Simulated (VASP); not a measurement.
# GdO (P-6m2) in VASP: settings compared, part 2 of 2

VASP 6.6.1. Earlier steps stand in the parts before.

## Step 3: Single point, PBE0, collinear spin, ferromagnetic start

This run uses another cell than the first one, of 12.75 Å³/atom.

Contents of POSCAR:

```
GdO
1.0
    3.1132995800      0.0000000000      0.0000000000
   -1.5566497900      2.6961965200      0.0000000000
    0.0000000000      0.0000000000      3.0384261400
Gd O
1 1
Direct
    0.0000000000      0.0000000000      0.0000000000
    0.6666666667      0.3333333333      0.5000000000
```

Contents of INCAR.step1:

```
ALGO     = Normal         # electronic algorithm
EDIFF    = 1E-5           # SCF threshold, eV
ENCUT    = 520            # plane-wave cutoff, eV
GGA      = PE             # functional
ISIF     = 2              # what is computed and relaxed
ISMEAR   = -1             # smearing method
ISPIN    = 2              # spin polarisation
LASPH    = T              # aspherical terms in the spheres
LMAXMIX  = 6              # l up to which the mixer works
LORBIT   = 11             # projections on sites
LREAL    = F              # projectors in reciprocal space
LWAVE    = T              # write WAVECAR
MAGMOM   = 7 0            # initial moments
NBANDS   = 23             # bands
NELM     = 150            # most SCF steps
PREC     = Accurate       # precision mode
SIGMA    = 0.05           # smearing width, eV
```

Contents of INCAR.step2:

```
AEXX     = 0.25           # exact-exchange fraction
ALGO     = Normal         # electronic algorithm
EDIFF    = 1E-7           # SCF threshold, eV
ENCUT    = 520            # plane-wave cutoff, eV
GGA      = PE             # functional
ISIF     = 2              # what is computed and relaxed
ISMEAR   = -1             # smearing method
ISPIN    = 2              # spin polarisation
ISTART   = 1            
LASPH    = T              # aspherical terms in the spheres
LCHARG   = T              # write CHGCAR
LELF     = T              # ELF
LHFCALC  = T              # exact exchange
LMAXMIX  = 6              # l up to which the mixer works
LORBIT   = 11             # projections on sites
LREAL    = F              # projectors in reciprocal space
LVHAR    = T            
LWAVE    = F              # write WAVECAR
MAGMOM   = 7 0            # initial moments
NBANDS   = 23             # bands
NELM     = 150            # most SCF steps
PREC     = Accurate       # precision mode
PRECFOCK = Normal       
SIGMA    = 0.05           # smearing width, eV
```

Contents of KPOINTS:

```
k-points
0
Gamma
  5 5 5
```

Potentials or basis: VASP PAW PBE potentials, release 64 (Gd, O).

Started as:

```console
$ cat potpaw_PBE.64/Gd/POTCAR potpaw_PBE.64/O/POTCAR > POTCAR
$ cp INCAR.step1 INCAR
$ mpirun -np 1 vasp_std > vasp.out
$ cp INCAR.step2 INCAR
$ mpirun -np 1 vasp_std > vasp.out
```

OUTCAR:

```text
AEXX = 0.25
   EDIFF = 1E-7
   ENCUT = 520
   GGA = PE
   ISIF = 2
   ISMEAR = -1
   ISPIN = 2
   ISTART = 1
   LASPH = T
   LHFCALC = T
   LORBIT = 11
   LREAL = F
   NELM = 150
   PREC = Accurate
   PRECFOCK = Normal

 ion  position               nearest neighbor table
   1  0.000  0.000  0.000-   2 2.35   2 2.35   2 2.35   2 2.35   2 2.35   2 2.35
   2  0.667  0.333  0.500-   1 2.35   1 2.35   1 2.35   1 2.35   1 2.35   1 2.35

  LATTYP: Found a hexagonal cell.
 ALAT       =     3.1132995800
 C/A-ratio  =     0.9759504545

  Lattice vectors:

 A1 = (   3.1132995800,   0.0000000000,   0.0000000000)
 A2 = (  -1.5566497900,   2.6961965200,   0.0000000000)
 A3 = (   0.0000000000,   0.0000000000,   3.0384261400)

Analysis of symmetry for initial positions (statically):
=====================================================================
 Subroutine PRICEL returns:
 Original cell was already a primitive cell.

 Routine SETGRP: Setting up the symmetry group for a
 hexagonal supercell.

 Subroutine GETGRP returns: Found 12 space group operations
 (whereof 12 operations were pure point group operations)
 out of a pool of 24 trial point group operations.

The static configuration has the point symmetry D_3h.

Analysis of symmetry for dynamics (positions and initial velocities):
=====================================================================
 Subroutine PRICEL returns:
 Original cell was already a primitive cell.

 Routine SETGRP: Setting up the symmetry group for a
 hexagonal supercell.

 Subroutine GETGRP returns: Found 12 space group operations
 (whereof 12 operations were pure point group operations)
 out of a pool of 24 trial point group operations.

The dynamic configuration has the point symmetry D_3h.

Analysis of structural, dynamic, and magnetic symmetry:
=====================================================================
 Subroutine PRICEL returns:
 Original cell was already a primitive cell.

 Routine SETGRP: Setting up the symmetry group for a
 hexagonal supercell.

 Subroutine GETGRP returns: Found 12 space group operations
 (whereof 12 operations were pure point group operations)
 out of a pool of 24 trial point group operations.

The overall configuration has the point symmetry D_3h.

 Subroutine INISYM returns: Found 12 space group operations
 (whereof 12 operations are pure point group operations),
 and found     1 'primitive' translations

----------------------------------------------------------------------------------------

                                     Primitive cell

  volume of cell :      25.5048

  direct lattice vectors                    reciprocal lattice vectors
     3.113299580  0.000000000  0.000000000     0.321202626  0.185446423  0.000000000
    -1.556649790  2.696196520  0.000000000     0.000000000  0.370892846  0.000000000
     0.000000000  0.000000000  3.038426140     0.000000000  0.000000000  0.329117758

  length of vectors
[... 69 lines left out ...]
   LASPH  =      T    aspherical Exc in radial PAW
   ENCUT  =  520.0 eV  38.22 Ry    6.18 a.u.   5.79  5.79  5.65*2*pi/ulx,y,z
   NELM   =    150;   NELMIN=  2; NELMDL=  0     # of ELM steps
   EDIFF  = 0.1E-06   stopping-criterion for ELM
   LREAL  =      F    real-space projection
   EDIFFG = 0.1E-05   stopping-criterion for IOM
   NSW    =      0    number of steps for IOM
   IBRION =     -1    ionic relax: 0-MD 1-quasi-New 2-CG
   NFREE  =      0    steps in history (QN), initial steepest desc. (CG)
   ISIF   =      2    stress and relaxation
   ISYM   =      3    0-nonsym 1-usesym 2-fastsym
   POTIM  = 0.5000    time-step for ionic-motion
   TEBEG  =    0.0;   TEEND  =   0.0 temperature during run
   PSTRESS=    0.0 pullay stress
   NELECT =      24.0000    total number of electrons
   NUPDOWN=      -1.0000    fix difference up-down
   EMIN   =  10.00;   EMAX   =-10.00  energy-range for DOS
   EFERMI =   0.00;   METHOD = LEGACY
   ISMEAR =    -1;   SIGMA  =   0.05  broadening in eV -4-tet -1-fermi 0-gaus
   EFERMI_NEDOS =   21; number of points for ismear=-14 and -15
   IALGO  =     38    algorithm
   IMIX   =      1    mixing-type and parameters
     AMIX     =   0.40;   BMIX     =  1.00
     AMIX_MAG =   1.60;   BMIX_MAG =  1.00
  volume/ion in A,a.u.               =      12.75        86.06
  Fermi-wavevector in a.u.,A,eV,Ry     =   1.604248  3.031589 35.016116  2.573612
  Thomas-Fermi vector in A             =   2.700783
   LORBIT       =     11    0 simple, 1 ext, 2 COOP (PROOUT), +10 PAW based schemes
   GGA     = PE    functional components
   LHFCALC =     T    Hartree Fock is set to
   PRECFOCK=normal    Normal, Fast or Accurate (Low or Medium for compatibility)
   ENCUT4O =  -1.0   cutoff for four orbital integrals eV
   NKREDX  =     1    reduce k-point grid by
   NKREDY  =     1    reduce k-point grid by
   NKREDZ  =     1    reduce k-point grid by
   AEXX    =    0.2500 exact exchange contribution
   HFSCREEN=    0.0000 screening length (either q_TF or 0.3 A-1)
   HFSCREENC=   0.0000 screening length for correlation (either q_TF or 0.3 A-1)
   ENCUTFOCK=  -1.0 apply spherical cutoff to Coloumb kernel
   IVDW    =     0    specifies the selected vdW correction
   LEPSILON=     F    determine dielectric tensor
   LRPA    =     F    only Hartree local field effects (RPA)
 spin polarized calculation
  energy-cutoff  :      520.00
  volume of cell :       25.50
 maximum number of plane-waves:       696
 NGX is ok and might be reduce to    24

 number of electron      23.9999996 magnetization       7.0083770

 Free energy of the ion-electron system (eV)
  ---------------------------------------------------
  ext. energy  EPLUGINS =         0.00000000
  ---------------------------------------------------
  free energy    TOTEN  =       -37.40880588 eV

  energy without entropy =      -37.40731140  energy(sigma->0) =      -37.40805864

 E-fermi :   7.3748     XC(G=0):  -9.9074

 val. band max:        7.2563780801   @ k =   0.2000   0.0000   0.4000
 cond. band min:       7.7039372558   @ k =   0.2000   0.0000   0.4000
 fundamental gap:      0.4475591757
 Fermi energy:         7.3748023282

 spin component 1

 k-point     1 :       0.0000    0.0000    0.0000
  band No.  band energies     occupation
      1     -42.0159      1.00000
      2     -17.4828      1.00000
      3     -17.2290      1.00000
      4     -17.2290      1.00000
      5     -16.4445      1.00000
      6      -1.3699      1.00000
[... 379 lines left out ...]
     22      21.3020      0.00000
     23      22.3081      0.00000
 Fermi energy:         7.3748023282

 spin component 2

 k-point     1 :       0.0000    0.0000    0.0000
  band No.  band energies     occupation
      1     -38.7570      1.00000
      2     -16.4059      1.00000
      3     -15.0400      1.00000
      4     -14.7250      1.00000
      5     -14.7250      1.00000
      6       0.1485      1.00000
[... 379 lines left out ...]
     22      22.4126      0.00000
     23      23.4981      0.00000

------------------------ aborting loop because EDIFF is reached ----------------------------------------

  FORCE on cell =-STRESS in cart. coord.  units (eV):
  Direction    XX          YY          ZZ          XY          YZ          ZX
  --------------------------------------------------------------------------------------
  -------------------------------------------------------------------------------------
  Total        5.0998605      5.0998605      4.0683595      0.0000000      0.0000000      0.0000000
  in kB      320.3669722    320.3669708    255.5693462      0.0000000      0.0000000      0.0000000
  external PRESSURE =     298.7677630 kB  Pullay stress =       0.0000000 kB

 VOLUME and BASIS-vectors are now :
 -----------------------------------------------------------------------------
  energy-cutoff  :      520.00
  volume of cell :       25.50
      direct lattice vectors                 reciprocal lattice vectors
     3.113299580  0.000000000  0.000000000     0.321202626  0.185446423  0.000000000
    -1.556649790  2.696196520  0.000000000     0.000000000  0.370892846  0.000000000
     0.000000000  0.000000000  3.038426140     0.000000000  0.000000000  0.329117758

 POSITION                                       TOTAL-FORCE (eV/Angst)
 -----------------------------------------------------------------------------------
      0.00000      0.00000      0.00000         0.000000     -0.000000      0.000000
      1.55665      0.89873      1.51921        -0.000000      0.000000      0.000000
 -----------------------------------------------------------------------------------
    total drift:                               -0.000001      0.000002     -0.000000

  FREE ENERGIE OF THE ION-ELECTRON SYSTEM (eV)
  ---------------------------------------------------
  free  energy   TOTEN  =       -37.4088058830 eV

  energy  without entropy=      -37.4073113971  energy(sigma->0) =      -37.40805864

 total charge

# of ion       s       p       d       f       tot
--------------------------------------------------
    1        2.035   5.663   0.762   7.001  15.461
    2        1.567   3.529   0.000   0.000   5.096
--------------------------------------------------
tot          3.601   9.192   0.762   7.001  20.557

 magnetization (x)

# of ion       s       p       d       f       tot
--------------------------------------------------
    1       -0.009  -0.065   0.063   6.868   6.857
    2       -0.004  -0.034   0.000   0.000  -0.039
--------------------------------------------------
tot         -0.014  -0.099   0.063   6.868   6.818
```

It took 2.2 h on 1 thread of Oxide Virtual Turin-like, shared host; peak memory 0.15 GiB.

What came out:

```
Free energy                                           : -37.4088 eV
Pressure                                              : 29.9 GPa
Net moment                                            : 7.01 μB per cell
Site moments                                          : Gd +6.86; O -0.04 μB
Valence electrons inside the program's atomic spheres : Gd 15.46; O 5.10
```

Stress tensor (GPa, compression positive):
```
32.04  0.00  0.00
 0.00 32.04  0.00
 0.00  0.00 25.56
```

Levels at points of the mesh, in eV from the Fermi level:
Spin up:
| k point | band 14 | band 15 | band 16 | band 17 | band 18 | band 19 |
| --- | --- | --- | --- | --- | --- | --- |
| (0.00, 0.00, 0.00) | -7.04 | -5.75 | -3.75 | 1.52 | 4.36 | 4.36 |
Spin down:
| k point | band 6 | band 7 | band 8 | band 9 | band 10 | band 11 | band 12 | band 13 |
| --- | --- | --- | --- | --- | --- | --- | --- | --- |
| (0.00, 0.00, 0.00) | -7.23 | -7.23 | -6.22 | -2.95 | 1.14 | 4.02 | 4.02 | 4.30 |

Caveat: the k points lie up to 0.47 Å⁻¹ apart; the PAW data sets were made with another functional, which shifts forces and pressure a little; spin-orbit coupling is left out, which moves the levels of the heavy elements; a cell with one magnetic atom can't hold antiferromagnetic order, which such compounds often take. The state reached can hang on the start; a lower one may exist.
